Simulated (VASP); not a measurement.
# Sr3Zn2As4 (C2/m) in VASP: single point with PBE+U

Aim: the single point of Sr3Zn2As4 with PBE+U.

All numbers are computed with VASP 6.6.1; they aren't measurements. Logs are shortened: lines on timing, memory, paths and dates and some standing lists are left out, and cuts for length are marked.

## Step 1: The cell of the first run

The structure is monoclinic, space group C2/m (No. 12). Conventional cell: a = 16.138 Å, b = 4.324 Å, c = 7.014 Å, α = 90.00°, β = 112.94°, γ = 90.00°. Within 4.6 Å of Sr (site symmetry m) lie 8 As at 3.20 to 4.00 Å and 3 Zn at 3.41 to 3.42 Å and 7 Sr at 3.77 to 4.54 Å. Within 4.1 Å of Sr (site symmetry 2/m) lie 6 As at 3.08 to 3.13 Å and 4 Zn at 3.60 Å and 2 Sr at 3.77 Å. Zn (site symmetry m) has 4 As at 2.56 to 2.60 Å and 2 Zn at 3.20 Å and 5 Sr at 3.41 to 3.60 Å within 3.6 Å. Within 3.4 Å of As (site symmetry m) lie 3 Zn at 2.56 to 2.57 Å and 4 Sr at 3.08 to 3.28 Å. Within 3.4 Å of As (site symmetry m) lie 1 As at 2.51 Å and 1 Zn at 2.60 Å and 6 Sr at 3.13 to 3.34 Å.

## Step 2: Single point, PBE+U

Input file INCAR:

```
SYSTEM = Sr3Zn2As4
PREC = Accurate
ENCUT = 510
EDIFF = 1E-6
ISMEAR = -1
SIGMA = 0.1
LREAL = .FALSE.
LASPH = .TRUE.
NELM = 200
ALGO = Normal
ISIF = 2
LWAVE = .FALSE.
LCHARG = .FALSE.
LDAU = .TRUE.
LDAUTYPE = 2
LDAUL = -1 -1 1
LDAUU = 0 0 3.38
LDAUJ = 0 0 0
LDAUPRINT = 1
GGA = PE
NBANDS = 67
GGA_COMPAT = .FALSE.
```

Input file KPOINTS:

```
Automatic mesh
0
G
  4 4 4
  0 0 0
```

Input file POSCAR:

```
Sr3Zn2As4
1.0
    0.0000000000      4.3236988168      0.0000000000
    8.0691220112     -2.1618494084     -0.0154762133
    2.7217327203      0.0000000000     -6.4638962919
Sr Zn As
3 2 4
Direct
    0.1421998066      0.2843996133      0.4275156377
    0.8578001934      0.7156003867      0.5724843623
    0.0000000000      0.0000000000      0.0000000000
    0.3270977556      0.6541955113      0.9710235955
    0.6729022444      0.3458044887      0.0289764045
    0.2073319626      0.4146639253      0.8152817372
    0.7926680374      0.5853360747      0.1847182628
    0.4894302542      0.9788605084      0.6869363554
    0.5105697458      0.0211394916      0.3130636446
```

Potentials or basis: VASP PAW PBE potentials, release 64 (Sr_sv, Zn, As_d).

The run is started by

```sh
$ cat potpaw_PBE.64/Sr_sv/POTCAR potpaw_PBE.64/Zn/POTCAR potpaw_PBE.64/As_d/POTCAR > POTCAR
$ mpirun -np 1 vasp_std > vasp.out
```

OUTCAR:

```text
SYSTEM = Sr3Zn2As4
   PREC = Accurate
   ENCUT = 510
   EDIFF = 1E-6
   ISMEAR = -1
   LREAL = .FALSE.
   LASPH = .TRUE.
   NELM = 200
   ISIF = 2
   GGA = PE

 ion  position               nearest neighbor table
   1  0.142  0.284  0.428-   7 3.20   7 3.20   8 3.25   8 3.25   6 3.28   9 3.34   9 3.34   5 3.41
                             5 3.41   4 3.42   3 3.77   6 4.00   2 4.30   3 4.43   2 4.54   2 4.54
   2  0.858  0.716  0.572-   6 3.20   6 3.20   9 3.25   9 3.25   7 3.28   8 3.34   8 3.34   4 3.41
                             4 3.41   5 3.42   3 3.77   7 4.00   1 4.30   3 4.43   1 4.54   1 4.54
   3  0.000  0.000  0.000-   6 3.08   7 3.08   9 3.13   8 3.13   9 3.13   8 3.13   5 3.60   4 3.60
                             4 3.60   5 3.60   2 3.77   1 3.77   2 4.43   1 4.43
   4  0.327  0.654  0.971-   6 2.56   7 2.57   7 2.57   8 2.60   2 3.41   2 3.41   1 3.42   3 3.60
                             3 3.60
   5  0.673  0.346  0.029-   7 2.56   6 2.57   6 2.57   9 2.60   1 3.41   1 3.41   2 3.42   3 3.60
                             3 3.60
   6  0.207  0.415  0.815-   4 2.56   5 2.57   5 2.57   3 3.08   2 3.20   2 3.20   1 3.28   1 4.00

   7  0.793  0.585  0.185-   5 2.56   4 2.57   4 2.57   3 3.08   1 3.20   1 3.20   2 3.28   2 4.00

   8  0.489  0.979  0.687-   9 2.51   4 2.60   3 3.13   3 3.13   1 3.25   1 3.25   2 3.34   2 3.34

   9  0.511  0.021  0.313-   8 2.51   5 2.60   3 3.13   3 3.13   2 3.25   2 3.25   1 3.34   1 3.34

  LATTYP: Found a base centered monoclinic cell.
 ALAT       =    16.1382737051
 B/A-ratio  =     0.2679158190
 C/A-ratio  =     0.4345906537
 COS(beta)  =    -0.3898350927

  Lattice vectors:

 A1 = (  -8.0691220112,  -2.1618494084,   0.0154762133)
 A2 = (  -8.0691220112,   2.1618494084,   0.0154762133)
 A3 = (   2.7217327203,   0.0000000000,  -6.4638962919)

Analysis of symmetry for initial positions (statically):
=====================================================================
 Subroutine PRICEL returns:
 Original cell was already a primitive cell.

 Routine SETGRP: Setting up the symmetry group for a
 base centered monoclinic supercell.

 Subroutine GETGRP returns: Found  4 space group operations
 (whereof  4 operations were pure point group operations)
 out of a pool of  4 trial point group operations.

The static configuration has the point symmetry C_2h.

Analysis of symmetry for dynamics (positions and initial velocities):
=====================================================================
 Subroutine PRICEL returns:
 Original cell was already a primitive cell.

 Routine SETGRP: Setting up the symmetry group for a
 base centered monoclinic supercell.

 Subroutine GETGRP returns: Found  4 space group operations
 (whereof  4 operations were pure point group operations)
 out of a pool of  4 trial point group operations.

The dynamic configuration has the point symmetry C_2h.

 Subroutine INISYM returns: Found  4 space group operations
 (whereof  4 operations are pure point group operations),
 and found     1 'primitive' translations

----------------------------------------------------------------------------------------

                                     Primitive cell

  volume of cell :     225.3332

  direct lattice vectors                    reciprocal lattice vectors
     0.000000000  4.323698817  0.000000000     0.062014692  0.231283455  0.026112334
     8.069122011 -2.161849408 -0.015476213     0.124029385  0.000000000  0.052224668
     2.721732720  0.000000000 -6.463896292    -0.000296958  0.000000000 -0.154830492

  length of vectors
     4.323698817  8.353715485  7.013542919     0.240872814  0.134576017  0.154830776

  position of ions in fractional coordinates (direct lattice)
     0.142199807  0.284399613  0.427515638
     0.857800193  0.715600387  0.572484362
     0.000000000  0.000000000  0.000000000
     0.327097756  0.654195511  0.971023595
     0.672902244  0.345804489  0.028976404
     0.207331963  0.414663925  0.815281737
     0.792668037  0.585336075  0.184718263
     0.489430254  0.978860508  0.686936355
     0.510569746  0.021139492  0.313063645

  ion indices of the primitive-cell ions
   primitive index   ion index
                 1           1
                 2           2
                 3           3
                 4           4
                 5           5
                 6           6
                 7           7
                 8           8
                 9           9

----------------------------------------------------------------------------------------

 KPOINTS: Automatic mesh

Automatic generation of k-mesh.
 Grid dimensions read from file:
 generate k-points for:    4    4    4

 Generating k-lattice:

  Cartesian coordinates                     Fractional coordinates (reciprocal lattice)
     0.015503673  0.057820864  0.006528083     0.250000000  0.000000000 -0.000000000
     0.031007346  0.000000000  0.013056167     0.000000000  0.250000000 -0.000000000
    -0.000074239  0.000000000 -0.038707623     0.000000000 -0.000000000  0.250000000

  Length of vectors
     0.060218204  0.033644004  0.038707694

  Shift w.r.t. Gamma in fractional coordinates (k-lattice)
     0.000000000  0.000000000  0.000000000

 Subroutine IBZKPT returns following result:
 ===========================================

 Found     24 irreducible k-points:

 Following reciprocal coordinates:
            Coordinates               Weight
  0.000000  0.000000  0.000000      1.000000
  0.250000  0.000000  0.000000      4.000000
  0.500000  0.000000  0.000000      2.000000
  0.000000  0.250000  0.000000      2.000000
  0.250000  0.250000  0.000000      4.000000
  0.500000  0.250000  0.000000      2.000000
[... 16 lines left out ...]
  0.500000  0.250000  0.500000      2.000000
  0.000000  0.500000  0.500000      1.000000
   k-points           NKPTS =     24   k-points in BZ     NKDIM =     24   number of bands    NBANDS=     67
   number of dos      NEDOS =    301   number of ions     NIONS =      9
   total plane-waves  NPLWV = 110592
   dimension x,y,z NGX =    32 NGY =   64 NGZ =   54
   dimension x,y,z NGXF=    64 NGYF=  128 NGZF=  108
   ions per type =               3   2   4
   NGX,Y,Z   is equivalent  to a cutoff of  12.30, 12.74, 12.80 a.u.
   NGXF,Y,Z  is equivalent  to a cutoff of  24.61, 25.47, 25.60 a.u.
 SYSTEM =  Sr3Zn2As4
   PREC   = accura    normal or accurate (medium, high low for compatibility)
   ISTART =      0    job   : 0-new  1-cont  2-samecut
   ICHARG =      2    charge: 1-file 2-atom 10-const
   ISPIN  =      1    spin polarized calculation?
   LNONCOLLINEAR =      F non collinear calculations
   LSORBIT =      F    spin-orbit coupling
   LASPH  =      T    aspherical Exc in radial PAW
   ENCUT  =  510.0 eV  37.48 Ry    6.12 a.u.   7.96 15.38 12.91*2*pi/ulx,y,z
   NELM   =    200;   NELMIN=  2; NELMDL= -5     # of ELM steps
   EDIFF  = 0.1E-05   stopping-criterion for ELM
   LREAL  =      F    real-space projection
   EDIFFG = 0.1E-04   stopping-criterion for IOM
   NSW    =      0    number of steps for IOM
   IBRION =     -1    ionic relax: 0-MD 1-quasi-New 2-CG
   NFREE  =      0    steps in history (QN), initial steepest desc. (CG)
   ISIF   =      2    stress and relaxation
   ISYM   =      2    0-nonsym 1-usesym 2-fastsym
   POTIM  = 0.5000    time-step for ionic-motion
   TEBEG  =    0.0;   TEEND  =   0.0 temperature during run
   PSTRESS=    0.0 pullay stress
   NELECT =     114.0000    total number of electrons
   NUPDOWN=      -1.0000    fix difference up-down
   EMIN   =  10.00;   EMAX   =-10.00  energy-range for DOS
   EFERMI =   0.00;   METHOD = LEGACY
   ISMEAR =    -1;   SIGMA  =   0.10  broadening in eV -4-tet -1-fermi 0-gaus
   EFERMI_NEDOS =   21; number of points for ismear=-14 and -15
   IALGO  =     38    algorithm
   IMIX   =      4    mixing-type and parameters
     AMIX     =   0.40;   BMIX     =  1.00
     AMIX_MAG =   1.60;   BMIX_MAG =  1.00
  volume/ion in A,a.u.               =      25.04       168.96
  Fermi-wavevector in a.u.,A,eV,Ry     =   1.304472  2.465094 23.152310  1.701647
  Thomas-Fermi vector in A             =   2.435405
   LORBIT       =      0    0 simple, 1 ext, 2 COOP (PROOUT), +10 PAW based schemes
 LDA+U is selected, type is set to LDAUTYPE =  2
   angular momentum for each species LDAUL =    -1   -1    1
   U (eV)           for each species LDAUU =   0.0  0.0  3.4
   J (eV)           for each species LDAUJ =   0.0  0.0  0.0
   GGA     = PE    functional components
   LHFCALC =     F    Hartree Fock is set to
   AEXX    =    0.0000 exact exchange contribution
   IVDW    =     0    specifies the selected vdW correction
   LEPSILON=     F    determine dielectric tensor
   LRPA    =     F    only Hartree local field effects (RPA)
 non-spin polarized calculation
  energy-cutoff  :      510.00
  volume of cell :      225.33
 maximum number of plane-waves:      5919
   NGX = 15   NGY = 31   NGZ = 25

 number of electron     113.9999971 magnetization

 Free energy of the ion-electron system (eV)
  ---------------------------------------------------
  ext. energy  EPLUGINS =         0.00000000
  ---------------------------------------------------
  free energy    TOTEN  =       -24.24972280 eV

  energy without entropy =      -24.21751547  energy(sigma->0) =      -24.23361913

 E-fermi :   2.9522     XC(G=0):  -9.7433

 val. band max:        2.8963611477   @ k =   0.0000   0.2500   0.2500
 cond. band min:       2.9963343481   @ k =   0.0000   0.0000   0.5000
 fundamental gap:      0.0999732004
 Fermi energy:         2.9521754107

 k-point     1 :       0.0000    0.0000    0.0000
  band No.  band energies     occupation
      1     -32.7221      2.00000
      2     -32.6625      2.00000
      3     -32.6275      2.00000
      4     -32.6243      2.00000
      5     -32.6242      2.00000
      6     -32.5918      2.00000
[... 59 lines left out ...]
     66       6.1169      0.00000
     67       6.4692      0.00000
[... 1608 lines left out ...]
     66       6.3919      0.00000
     67       6.4695      0.00000

------------------------ aborting loop because EDIFF is reached ----------------------------------------

  FORCE on cell =-STRESS in cart. coord.  units (eV):
  Direction    XX          YY          ZZ          XY          YZ          ZX
  --------------------------------------------------------------------------------------
  -------------------------------------------------------------------------------------
  Total        3.4976951      2.7711616      4.0207645      0.0000000      0.0000000      0.2169129
  in kB       24.8695143     19.7036740     28.5886728      0.0000000      0.0000000      1.5423064
  external PRESSURE =      24.3872870 kB  Pullay stress =       0.0000000 kB

 VOLUME and BASIS-vectors are now :
 -----------------------------------------------------------------------------
  energy-cutoff  :      510.00
  volume of cell :      225.33
      direct lattice vectors                 reciprocal lattice vectors
     0.000000000  4.323698817  0.000000000     0.062014692  0.231283455  0.026112334
     8.069122011 -2.161849408 -0.015476213     0.124029385  0.000000000  0.052224668
     2.721732720  0.000000000 -6.463896292    -0.000296958  0.000000000 -0.154830492

 POSITION                                       TOTAL-FORCE (eV/Angst)
 -----------------------------------------------------------------------------------
      3.45844     -0.00000     -2.76782        -0.037523     -0.000000      0.183646
      7.33242      2.16185     -3.71155         0.037523      0.000000     -0.183646
      0.00000      0.00000      0.00000        -0.000000      0.000000      0.000000
      7.92165     -0.00000     -6.28672         0.102877     -0.000000      0.120066
      2.86920      2.16185     -0.19265        -0.102877      0.000000     -0.120066
      5.56495     -0.00000     -5.27631        -0.272475      0.000000      0.361624
      5.22590      2.16185     -1.20306         0.272475      0.000000     -0.361624
      9.76820      0.00000     -4.45543         0.338708      0.000000     -0.321671
      1.02265      2.16185     -2.02394        -0.338708      0.000000      0.321671
 -----------------------------------------------------------------------------------
    total drift:                                0.000000     -0.000000     -0.000000

  FREE ENERGIE OF THE ION-ELECTRON SYSTEM (eV)
  ---------------------------------------------------
  free  energy   TOTEN  =       -24.2497228018 eV

  energy  without entropy=      -24.2175154680  energy(sigma->0) =      -24.23361913
```

Wall time 3.8 min (1 thread of Intel Xeon 6975P-C (Granite Rapids), shared host); peak memory 0.5 GiB.

Results:

* Free energy: -24.2497 eV
* Pressure: 2.4 GPa
* Largest force: 0.467 eV/Å
* Band gap on the k mesh: 0.10 eV (least direct gap 0.35 eV)

Forces in eV/Å, atoms in the order of the input:
```
Sr  -0.038  0.000  0.184
Sr   0.038  0.000 -0.184
Sr   0.000  0.000  0.000
Zn   0.103  0.000  0.120
Zn  -0.103  0.000 -0.120
As  -0.272  0.000  0.362
As   0.272  0.000 -0.362
As   0.339  0.000 -0.322
As  -0.339  0.000  0.322
```

Stress tensor (GPa, compression positive):
```
2.49 0.00 0.15
0.00 1.97 0.00
0.15 0.00 2.86
```

Levels at points of the mesh, in eV from the valence-band top:
```csv
k point,band 54,band 55,band 56,band 57,band 58,band 59,band 60,band 61
"(0.00, 0.00, 0.00)",-1.07,-0.53,-0.45,-0.31,0.83,1.14,1.19,1.77
"(0.50, 0.00, 0.00)",-2.04,-1.99,-1.22,-0.84,1.08,1.38,2.34,2.44
"(0.00, 0.50, 0.00)",-1.62,-0.80,-0.58,-0.25,0.42,1.44,2.10,2.26
"(0.00, 0.00, 0.50)",-1.49,-0.83,-0.32,-0.25,0.10,1.19,1.84,2.06
"(0.50, 0.00, 0.50)",-1.93,-1.70,-1.55,-0.99,0.95,1.84,1.86,2.16
"(0.00, 0.50, 0.50)",-1.27,-0.90,-0.64,-0.24,0.32,0.72,1.47,1.49
```

Caveat: the U is typed as a test and isn't derived for this compound. A k mesh can miss the band edges.
